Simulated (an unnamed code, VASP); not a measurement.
One calculation of TiTe2, two programs

File INCAR:

```
ALGO = Normal ; DIPOL = 0.5 0.5 0.285
EDIFF = 1E-7 ; ENCUT = 520
GGA = PE ; IDIPOL = 3
ISIF = 2 ; ISMEAR = 0
LASPH = True ; LCHARG = True
LDIPOL = True ; LELF = True
LREAL = False ; LVACPOTAV = True
LVHAR = True ; LWAVE = False
NBANDS = 19 ; NELM = 100
PREC = Accurate ; SIGMA = 0.01
```

KPOINTS

```
k-points
0
Gamma
  12 12 1
```

The input POSCAR:

```
TiTe2
1.0
    3.7673811058      0.0000000000      0.0000000000
   -1.8836905529      3.2626477434      0.0000000000
    0.0000000000      0.0000000000     31.5739865632
Ti Te
1 2
Direct
    0.3333333333      0.6666666667      0.2850447783
    0.6666666667      0.3333333333      0.3408505315
    0.6666666667      0.3333333333      0.2292390251
```

Input for the unnamed code:

```yaml
crystal:
  lattice:
    - [3.7673811058, 0.0, 0.0]
    - [-1.8836905529, 3.2626477434, 0.0]
    - [0.0, 0.0, 31.5739865632]
  atoms:
    - { symbol: Ti, position: [0.3333333333, 0.6666666667, 0.2850447783] }
    - { symbol: Te, position: [0.6666666667, 0.3333333333, 0.3408505315] }
    - { symbol: Te, position: [0.6666666667, 0.3333333333, 0.2292390251] }
  periodic: [true, true, false]
kpoints:
  mp_grid: { grid: [12, 12, 1] }
  band_path:
    path:
      - [0.0, 0.0, 0.0]
      - [0.5, 0.0, 0.0]
      - [0.3333333333, 0.3333333333, 0.0]
      - [0.0, 0.421875, 0.0]
    npoints: 1
hamiltonian:
  xc: pbe
scf:
  occupations: { method: fixed }
  n_extra_bands: 4
output:
  forces: true
  stress: true
  eigenvalues: true
```

Alike in both runs: task single point; functional PBE; k mesh 12 × 12 × 1; no spin polarisation.

|  | VASP | unnamed code |
| --- | --- | --- |
| version | VASP 6.6.1 | unnamed code |
| potentials or method | VASP PAW PBE potentials, release 64 (Ti_sv, Te) | plane waves, PAW |
| plane-wave cutoff (eV) | 520 | 420 |
| occupations | gaussian, width 0.01 eV | fixed |
| valence electrons in the cell | 24 | 44 |

```tsv
	VASP	unnamed code	unnamed code less VASP
gap on the k mesh at the Fermi level (eV)	0.25	0.25	+0.001
rms of the force components (eV/Å)	0.098	0.091	-0.0073
```

Atom by atom the forces differ by 0.007 eV/Å (rms over components). VASP's potentials hold 24 valence electrons a cell and the unnamed code's 44, so a difference there can come from the potentials and not from the codes.

Neither program's run includes spin-orbit coupling.

Cost of the runs:

|  | unnamed code | VASP |
| --- | --- | --- |
| wall time | 14 s | not given |
| run on | 2 threads | 1 core |
| processor | Arm Neoverse V1 | AMD EPYC 7R13 (Zen 3) |
| launch command | `dft run input.yaml --threads 2 --pin off --max-ram 2764MiB --backend cpu --events-out ev --progress --plain --runs-dir out` | `mpirun -np 1 vasp_std > vasp.out` |

Each run was timed once on a host shared with other jobs, which can slow it. A time includes anything else that the run computed. The unnamed code was a development build. These times show the scale of the cost.
